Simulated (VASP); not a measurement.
# V2N3 (P-3m1) in VASP: a series of runs

The runs below take V2N3 through single point, with PBEsol.

Everything below comes from runs of VASP 6.6.1. Logs are shortened: lines on timing, memory, paths and dates and some standing lists are left out, and cuts for length are marked.

### 1 The cell of the first run

It takes space group P-3m1 (No. 164, trigonal). The conventional cell has a = 2.613 Å, b = 2.613 Å, c = 6.196 Å, α = 90.00°, β = 90.00°, γ = 120.00°. V (site symmetry 3m) has 6 N at 1.93 to 1.94 Å and 6 V at 2.61 Å within 2.7 Å. Within 2.7 Å of N (site symmetry -3m) lie 6 V at 1.94 Å and 8 N at 2.43 to 2.61 Å. Within 1.8 Å of N (site symmetry 3m) lie 1 N at 1.33 Å.

### 2 Single point, PBEsol (strain -0.0600 x Voigt [1, 1, 0, 0, 0, 0])

Input file INCAR:

```
SYSTEM = V2N3
PREC = Accurate ; ENCUT = 520
EDIFF = 1E-6 ; ISMEAR = 0
SIGMA = 0.15 ; LREAL = .FALSE.
LASPH = .TRUE. ; NELM = 100
ALGO = Normal ; ISIF = 2
LWAVE = .FALSE. ; LCHARG = .FALSE.
GGA = PS ; NBANDS = 28
```

Input file KPOINTS:

```
regular mesh
0
G
  18 18 8
  0 0 0
```

Input file POSCAR:

```
V2N3
1.0
    2.6129997742      0.0000000000      0.0000000000
   -1.3064998871      2.2629241845      0.0000000000
    0.0000000000      0.0000000000      6.1963538749
V N
2 3
Direct
    0.6666666667      0.3333333333      0.3021155180
    0.3333333333      0.6666666667      0.6978844820
    0.0000000000      0.0000000000      0.5000000000
    0.0000000000      0.0000000000      0.1074399115
    0.0000000000      0.0000000000      0.8925600885
```

Potentials or basis: VASP PAW PBE potentials, release 64 (V_sv, N).

Run with:

```
cat potpaw_PBE.64/V_sv/POTCAR potpaw_PBE.64/N/POTCAR > POTCAR
mpirun -np 1 vasp_std > vasp.out
```

OUTCAR:

```text
SYSTEM = V2N3
   PREC = Accurate
   ENCUT = 520
   EDIFF = 1E-6
   ISMEAR = 0
   LREAL = .FALSE.
   LASPH = .TRUE.
   NELM = 100
   ISIF = 2
   GGA = PS

 ion  position               nearest neighbor table
   1  0.667  0.333  0.302-   4 1.93   4 1.93   4 1.93   3 1.94   3 1.94   3 1.94   2 2.88   2 2.88
                             2 2.88
   2  0.333  0.667  0.698-   5 1.93   5 1.93   5 1.93   3 1.94   3 1.94   3 1.94   1 2.88   1 2.88
                             1 2.88
   3  0.000  0.000  0.500-   1 1.94   2 1.94   2 1.94   1 1.94   1 1.94   2 1.94
   4  0.000  0.000  0.107-   5 1.33   1 1.93   1 1.93   1 1.93
   5  0.000  0.000  0.893-   4 1.33   2 1.93   2 1.93   2 1.93

  LATTYP: Found a hexagonal cell.
 ALAT       =     2.6129997742
 C/A-ratio  =     2.3713564525

  Lattice vectors:

 A1 = (   2.6129997742,   0.0000000000,   0.0000000000)
 A2 = (  -1.3064998871,   2.2629241845,   0.0000000000)
 A3 = (   0.0000000000,   0.0000000000,   6.1963538749)

Analysis of symmetry for initial positions (statically):
=====================================================================
 Subroutine PRICEL returns:
 Original cell was already a primitive cell.

 Routine SETGRP: Setting up the symmetry group for a
 hexagonal supercell.

 Subroutine GETGRP returns: Found 12 space group operations
 (whereof 12 operations were pure point group operations)
 out of a pool of 24 trial point group operations.

The static configuration has the point symmetry D_3d.

Analysis of symmetry for dynamics (positions and initial velocities):
=====================================================================
 Subroutine PRICEL returns:
 Original cell was already a primitive cell.

 Routine SETGRP: Setting up the symmetry group for a
 hexagonal supercell.

 Subroutine GETGRP returns: Found 12 space group operations
 (whereof 12 operations were pure point group operations)
 out of a pool of 24 trial point group operations.

The dynamic configuration has the point symmetry D_3d.

 Subroutine INISYM returns: Found 12 space group operations
 (whereof 12 operations are pure point group operations),
 and found     1 'primitive' translations

----------------------------------------------------------------------------------------

                                     Primitive cell

  volume of cell :      36.6392

  direct lattice vectors                    reciprocal lattice vectors
     2.612999774  0.000000000  0.000000000     0.382701908  0.220953050  0.000000000
    -1.306499887  2.262924185  0.000000000     0.000000000  0.441906100  0.000000000
     0.000000000  0.000000000  6.196353875     0.000000000  0.000000000  0.161385231

  length of vectors
     2.612999774  2.612999774  6.196353875     0.441906100  0.441906100  0.161385231

  position of ions in fractional coordinates (direct lattice)
     0.666666667  0.333333333  0.302115518
     0.333333333  0.666666667  0.697884482
     0.000000000  0.000000000  0.500000000
     0.000000000  0.000000000  0.107439912
     0.000000000  0.000000000  0.892560088

  ion indices of the primitive-cell ions
   primitive index   ion index
                 1           1
                 2           2
                 3           3
                 4           4
                 5           5

----------------------------------------------------------------------------------------

 KPOINTS: regular mesh

Automatic generation of k-mesh.
 Grid dimensions read from file:
 generate k-points for:   18   18    8

 Generating k-lattice:

  Cartesian coordinates                     Fractional coordinates (reciprocal lattice)
     0.021261217  0.012275169  0.000000000     0.055555556  0.000000000  0.000000000
     0.000000000  0.024550339  0.000000000     0.000000000  0.055555556  0.000000000
     0.000000000  0.000000000  0.020173154     0.000000000  0.000000000  0.125000000

  Length of vectors
     0.024550339  0.024550339  0.020173154

  Shift w.r.t. Gamma in fractional coordinates (k-lattice)
     0.000000000  0.000000000  0.000000000

 Subroutine IBZKPT returns following result:
 ===========================================

 Found    266 irreducible k-points:

 Following reciprocal coordinates:
            Coordinates               Weight
  0.000000  0.000000  0.000000      1.000000
  0.055556  0.000000  0.000000      6.000000
  0.111111  0.000000  0.000000      6.000000
  0.166667  0.000000  0.000000      6.000000
  0.222222  0.000000  0.000000      6.000000
  0.277778  0.000000  0.000000      6.000000
[... 16 lines left out ...]
  0.333333  0.111111  0.000000     12.000000
  0.388889  0.111111  0.000000     12.000000
 [... further k-points ...]
   k-points           NKPTS =    266   k-points in BZ     NKDIM =    266   number of bands    NBANDS=     28
   number of dos      NEDOS =    301   number of ions     NIONS =      5
   total plane-waves  NPLWV =  19200
   dimension x,y,z NGX =    20 NGY =   20 NGZ =   48
   dimension x,y,z NGXF=    40 NGYF=   40 NGZF=   96
   ions per type =               2   3
   NGX,Y,Z   is equivalent  to a cutoff of  12.72, 12.72, 12.88 a.u.
   NGXF,Y,Z  is equivalent  to a cutoff of  25.45, 25.45, 25.76 a.u.
 SYSTEM =  V2N3
   PREC   = accura    normal or accurate (medium, high low for compatibility)
   ISTART =      0    job   : 0-new  1-cont  2-samecut
   ICHARG =      2    charge: 1-file 2-atom 10-const
   ISPIN  =      1    spin polarized calculation?
   LNONCOLLINEAR =      F non collinear calculations
   LSORBIT =      F    spin-orbit coupling
   LASPH  =      T    aspherical Exc in radial PAW
   ENCUT  =  520.0 eV  38.22 Ry    6.18 a.u.   4.86  4.86 11.52*2*pi/ulx,y,z
   NELM   =    100;   NELMIN=  2; NELMDL= -5     # of ELM steps
   EDIFF  = 0.1E-05   stopping-criterion for ELM
   LREAL  =      F    real-space projection
   EDIFFG = 0.1E-04   stopping-criterion for IOM
   NSW    =      0    number of steps for IOM
   IBRION =     -1    ionic relax: 0-MD 1-quasi-New 2-CG
   NFREE  =      0    steps in history (QN), initial steepest desc. (CG)
   ISIF   =      2    stress and relaxation
   ISYM   =      2    0-nonsym 1-usesym 2-fastsym
   POTIM  = 0.5000    time-step for ionic-motion
   TEBEG  =    0.0;   TEEND  =   0.0 temperature during run
   PSTRESS=    0.0 pullay stress
   NELECT =      41.0000    total number of electrons
   NUPDOWN=      -1.0000    fix difference up-down
   EMIN   =  10.00;   EMAX   =-10.00  energy-range for DOS
   EFERMI =   0.00;   METHOD = LEGACY
   ISMEAR =     0;   SIGMA  =   0.15  broadening in eV -4-tet -1-fermi 0-gaus
   EFERMI_NEDOS =   21; number of points for ismear=-14 and -15
   IALGO  =     38    algorithm
   IMIX   =      4    mixing-type and parameters
     AMIX     =   0.40;   BMIX     =  1.00
     AMIX_MAG =   1.60;   BMIX_MAG =  1.00
  volume/ion in A,a.u.               =       7.33        49.45
  Fermi-wavevector in a.u.,A,eV,Ry     =   1.699629  3.211834 39.303699  2.888740
  Thomas-Fermi vector in A             =   2.779912
   LORBIT       =      0    0 simple, 1 ext, 2 COOP (PROOUT), +10 PAW based schemes
   GGA     = PS    functional components
   LHFCALC =     F    Hartree Fock is set to
   AEXX    =    0.0000 exact exchange contribution
   IVDW    =     0    specifies the selected vdW correction
   LEPSILON=     F    determine dielectric tensor
   LRPA    =     F    only Hartree local field effects (RPA)
 non-spin polarized calculation
 Gauss-broadening in eV      SIGMA  =   0.15
  energy-cutoff  :      520.00
  volume of cell :       36.64
 maximum number of plane-waves:      1017
   NGX =  9   NGY =  9   NGZ = 23

 number of electron      41.0000007 magnetization

 Free energy of the ion-electron system (eV)
  ---------------------------------------------------
  ext. energy  EPLUGINS =         0.00000000
  ---------------------------------------------------
  free energy    TOTEN  =       -49.08014461 eV

  energy without entropy =      -49.05662612  energy(sigma->0) =      -49.06838536

 E-fermi :  11.9094     XC(G=0): -14.3559

 val. band max:       11.9041124803   @ k =   0.3889   0.0000   0.1250
 cond. band min:      11.9103331679   @ k =   0.3333   0.1111   0.0000
 fundamental gap:      0.0062206876
 Fermi energy:        11.9094145319

 k-point     1 :       0.0000    0.0000    0.0000
  band No.  band energies     occupation
      1     -52.2640      2.00000
      2     -52.2117      2.00000
      3     -26.5016      2.00000
      4     -26.0843      2.00000
      5     -25.8158      2.00000
      6     -25.8158      2.00000
[... 20 lines left out ...]
     27      16.2978      0.00000
     28      16.8169      0.00000

 k-point     2 :       0.0556    0.0000    0.0000
  band No.  band energies     occupation
      1     -52.2581      2.00000
      2     -52.2066      2.00000
      3     -26.4920      2.00000
      4     -26.0812      2.00000
      5     -25.8480      2.00000
      6     -25.8308      2.00000
[... 20 lines left out ...]
     27      16.3220      0.00000
     28      16.7980      0.00000

 k-point     3 :       0.1111    0.0000    0.0000
  band No.  band energies     occupation
      1     -52.2413      2.00000
      2     -52.1919      2.00000
      3     -26.4644      2.00000
      4     -26.0754      2.00000
      5     -25.9385      2.00000
      6     -25.9188      2.00000
[... 20 lines left out ...]
     27      16.4117      0.00000
     28      16.7580      0.00000

 k-point     4 :       0.1667    0.0000    0.0000
  band No.  band energies     occupation
      1     -52.2152      2.00000
      2     -52.1693      2.00000
      3     -26.4235      2.00000
      4     -26.1140      2.00000
      5     -26.0615      2.00000
      6     -26.0165      2.00000
[... 20 lines left out ...]
     27      16.5772      0.00000
     28      16.7320      0.00000

 k-point     5 :       0.2222    0.0000    0.0000
  band No.  band energies     occupation
      1     -52.1830      2.00000
      2     -52.1416      2.00000
      3     -26.3871      2.00000
      4     -26.2664      2.00000
      5     -26.2066      2.00000
      6     -26.0172      2.00000
[... 20 lines left out ...]
     27      16.7312      0.00000
     28      16.7914      0.00000

 k-point     6 :       0.2778    0.0000    0.0000
  band No.  band energies     occupation
      1     -52.1481      2.00000
      2     -52.1123      2.00000
      3     -26.4704      2.00000
      4     -26.4192      2.00000
      5     -26.2575      2.00000
      6     -26.0017      2.00000
[... 463 lines left out ...]
      5     -26.2469      2.00000
      6     -26.0129      2.00000
[... 20 lines left out ...]
     27      16.2971      0.00000
     28      17.3095      0.00000

 k-point    22 :       0.2778    0.1111    0.0000
  band No.  band energies     occupation
      1     -52.1057      2.00000
      2     -52.0779      2.00000
      3     -26.6231      2.00000
      4     -26.5656      2.00000
      5     -26.1977      2.00000
      6     -26.0602      2.00000
[... 20 lines left out ...]
     27      16.3861      0.00000
     28      17.2762      0.00000

 k-point    23 :       0.3333    0.1111    0.0000
  band No.  band energies     occupation
      1     -52.0793      2.00000
      2     -52.0576      2.00000
      3     -26.7395      2.00000
      4     -26.6719      2.00000
      5     -26.1506      2.00000
      6     -26.1007      2.00000
[... 20 lines left out ...]
     27      16.5764      0.00000
     28      17.1737      0.00000

 k-point    24 :       0.3889    0.1111    0.0000
  band No.  band energies     occupation
      1     -52.0613      2.00000
      2     -52.0449      2.00000
      3     -26.8153      2.00000
      4     -26.7410      2.00000
      5     -26.1356      2.00000
      6     -26.1122      2.00000
[... 20 lines left out ...]
     27      16.7246      0.00000
     28      17.1463      0.00000

 [... further k-points ...]

------------------------ aborting loop because EDIFF is reached ----------------------------------------

  FORCE on cell =-STRESS in cart. coord.  units (eV):
  Direction    XX          YY          ZZ          XY          YZ          ZX
  --------------------------------------------------------------------------------------
  -------------------------------------------------------------------------------------
  Total       13.5673337     13.5673337      6.2987644      0.0000000      0.0000000     -0.0000000
  in kB      593.2797169    593.2797168    275.4357806      0.0000000      0.0000000     -0.0000000
  external PRESSURE =     487.3317381 kB  Pullay stress =       0.0000000 kB

 VOLUME and BASIS-vectors are now :
 -----------------------------------------------------------------------------
  energy-cutoff  :      520.00
  volume of cell :       36.64
      direct lattice vectors                 reciprocal lattice vectors
     2.612999774  0.000000000  0.000000000     0.382701908  0.220953050  0.000000000
    -1.306499887  2.262924185  0.000000000     0.000000000  0.441906100  0.000000000
     0.000000000  0.000000000  6.196353875     0.000000000  0.000000000  0.161385231

 POSITION                                       TOTAL-FORCE (eV/Angst)
 -----------------------------------------------------------------------------------
      1.30650      0.75431      1.87201        -0.000000      0.000000     -0.321744
     -0.00000      1.50862      4.32434         0.000000     -0.000000      0.321744
      0.00000      0.00000      3.09818        -0.000000      0.000000      0.000000
      0.00000      0.00000      0.66574         0.000000     -0.000000     -0.919985
      0.00000      0.00000      5.53062        -0.000000      0.000000      0.919985
 -----------------------------------------------------------------------------------
    total drift:                                0.000000     -0.000000      0.000000

  FREE ENERGIE OF THE ION-ELECTRON SYSTEM (eV)
  ---------------------------------------------------
  free  energy   TOTEN  =       -49.0801446056 eV

  energy  without entropy=      -49.0566261218  energy(sigma->0) =      -49.06838536
```

Wall time 4.4 min (1 thread of Intel Xeon Platinum 8559C (Emerald Rapids), shared host); peak memory 0.32 GiB.

Results:

| Property | Result |
| --- | --- |
| Free energy | -49.0801 eV |
| Pressure | 48.7 GPa |
| Largest force | 0.920 eV/Å |
| Band gap on the k mesh | zero (an odd number of electrons rules out a gap without spin polarisation) |

Forces on the atoms (eV/Å):
```
V    0.000  0.000 -0.322
V    0.000  0.000  0.322
N    0.000  0.000  0.000
N    0.000  0.000 -0.920
N    0.000  0.000  0.920
```

Stress tensor (GPa, compression positive):
```
59.33  0.00  0.00
 0.00 59.33  0.00
 0.00  0.00 27.54
```

Levels at points of the mesh, in eV from the Fermi level:
```csv
k point,band 18,band 19,band 20,band 21,band 22,band 23,band 24,band 25
"(0.00, 0.00, 0.00)",-1.97,-1.97,-0.85,0.77,0.77,1.02,2.60,2.60
"(0.50, 0.00, 0.00)",-3.49,-1.49,-1.33,0.10,2.68,2.92,3.27,3.55
"(0.00, 0.00, 0.50)",-2.12,-1.03,-1.03,0.42,0.42,1.18,1.96,1.96
"(0.50, 0.00, 0.50)",-2.68,-2.17,-0.22,0.25,2.51,3.08,3.27,3.29
```

Caveat: the cell differs from its parent crystal (strain -0.0600 x Voigt [1, 1, 0, 0, 0, 0]); the cell stands under pressure; the PAW data sets were made with another functional, which shifts forces and pressure a little; the run has no spin polarisation.

### 3 Single point, PBEsol (strain -0.0450 x Voigt [1, 1, 0, 0, 0, 0])

Input file INCAR:

```
SYSTEM = V2N3
  ALGO = Normal
  EDIFF = 1E-7
  ENCUT = 520
  GGA = PS
  ISIF = 2
  ISMEAR = 0
  LASPH = .True.
  LCHARG = .False.
  LREAL = .False.
  LWAVE = .False.
  NBANDS = 28
  NELM = 60
  PREC = Accurate
  SIGMA = 0.15
```

Input file KPOINTS:

```
k-points
0
Gamma
  18 18 8
  0 0 0
```

Edit POSCAR of step 2 so:

```diff
@@ -2,4 +2,4 @@
 1.0
-    2.6129997742      0.0000000000      0.0000000000
-   -1.3064998871      2.2629241845      0.0000000000
+    2.6546965791      0.0000000000      0.0000000000
+   -1.3273482895      2.2990346768      0.0000000000
     0.0000000000      0.0000000000      6.1963538749
```

Potentials or basis: VASP PAW PBE potentials, release 64 (V_sv, N).

Run with:

```
cat potpaw_PBE.64/V_sv/POTCAR potpaw_PBE.64/N/POTCAR > POTCAR
mpirun -np 1 vasp_std > vasp.out
```

Run time: 3.5 min. Hardware: 1 thread of Intel Xeon Platinum 8559C (Emerald Rapids), shared host; peak memory 0.33 GiB.

Results (log left out):

* Free energy: -49.4516 eV
* Pressure: 34.1 GPa
* Largest force: 0.600 eV/Å
* Band gap on the k mesh: zero (an odd number of electrons rules out a gap without spin polarisation)

Forces on the atoms (eV/Å):
```
V    0.000  0.000 -0.240
V    0.000  0.000  0.240
N    0.000  0.000  0.000
N    0.000  0.000 -0.600
N    0.000  0.000  0.600
```

Stress tensor (GPa, compression positive):
```
41.56  0.00  0.00
 0.00 41.56  0.00
 0.00  0.00 19.20
```

Levels at points of the mesh, in eV from the Fermi level:
```tsv
k point	band 18	band 19	band 20	band 21	band 22	band 23	band 24	band 25
(0.00, 0.00, 0.00)	-2.00	-2.00	-0.78	0.66	0.66	1.06	2.47	2.47
(0.50, 0.00, 0.00)	-3.59	-1.43	-1.34	0.14	2.46	2.68	3.07	3.26
(0.00, 0.00, 0.50)	-1.95	-1.08	-1.08	0.36	0.36	1.18	1.79	1.79
(0.50, 0.00, 0.50)	-2.59	-2.09	-0.33	0.27	2.31	2.88	3.05	3.10
```

Caveat: the cell differs from its parent crystal (strain -0.0450 x Voigt [1, 1, 0, 0, 0, 0]); the cell stands under pressure; the PAW data sets were made with another functional, which shifts forces and pressure a little; the run has no spin polarisation.

### 4 Single point, PBEsol (strain -0.0300 x Voigt [1, 1, 0, 0, 0, 0])

Input file INCAR:

```
ALGO = Normal ; EDIFF = 1E-7
ENCUT = 520 ; GGA = PS
ISIF = 2 ; ISMEAR = 0
LASPH = T ; LCHARG = T
LELF = T ; LREAL = F
LVHAR = T ; LWAVE = F
NBANDS = 28 ; NELM = 80
PREC = Accurate ; SIGMA = 0.15
```

Input file KPOINTS:

```
k-points
0
Gamma
  18 18 8
```

Edit POSCAR of step 3 so:

```diff
@@ -2,4 +2,4 @@
 1.0
-    2.6546965791      0.0000000000      0.0000000000
-   -1.3273482895      2.2990346768      0.0000000000
+    2.6963933840      0.0000000000      0.0000000000
+   -1.3481966920      2.3351451691      0.0000000000
     0.0000000000      0.0000000000      6.1963538749
```

Run with:

```
cat potpaw_PBE.64/V_sv/POTCAR potpaw_PBE.64/N/POTCAR > POTCAR
mpirun -np 1 vasp_std > vasp.out
```

Run time: 2.6 min. Hardware: 1 thread of Intel Xeon Platinum 8559C (Emerald Rapids), shared host; peak memory 0.33 GiB.

It converged, with:

- Free energy: -49.7045 eV
- Pressure: 21.4 GPa
- Largest force: 0.330 eV/Å
- Band gap on the k mesh: zero (an odd number of electrons rules out a gap without spin polarisation)

Forces on the atoms (eV/Å):
```
V    0.000  0.000 -0.165
V    0.000  0.000  0.165
N    0.000  0.000  0.000
N    0.000  0.000 -0.330
N    0.000  0.000  0.330
```

Stress tensor (GPa, compression positive):
```
26.02  0.00  0.00
 0.00 26.02  0.00
 0.00  0.00 12.13
```

Levels at points of the mesh, in eV from the Fermi level:
```tsv
k point	band 19	band 20	band 21	band 22	band 23	band 24
(0.00, 0.00, 0.00)	-2.02	-0.72	0.57	0.57	1.09	2.34
(0.50, 0.00, 0.00)	-1.38	-1.35	0.18	2.24	2.47	2.88
(0.00, 0.00, 0.50)	-1.12	-1.12	0.31	0.31	1.16	1.62
(0.50, 0.00, 0.50)	-2.00	-0.43	0.29	2.13	2.69	2.85
```

Caveat: the cell differs from its parent crystal (strain -0.0300 x Voigt [1, 1, 0, 0, 0, 0]); the cell stands under pressure; the PAW data sets were made with another functional, which shifts forces and pressure a little; the run has no spin polarisation.

(Part 1 of 2 ends here.)
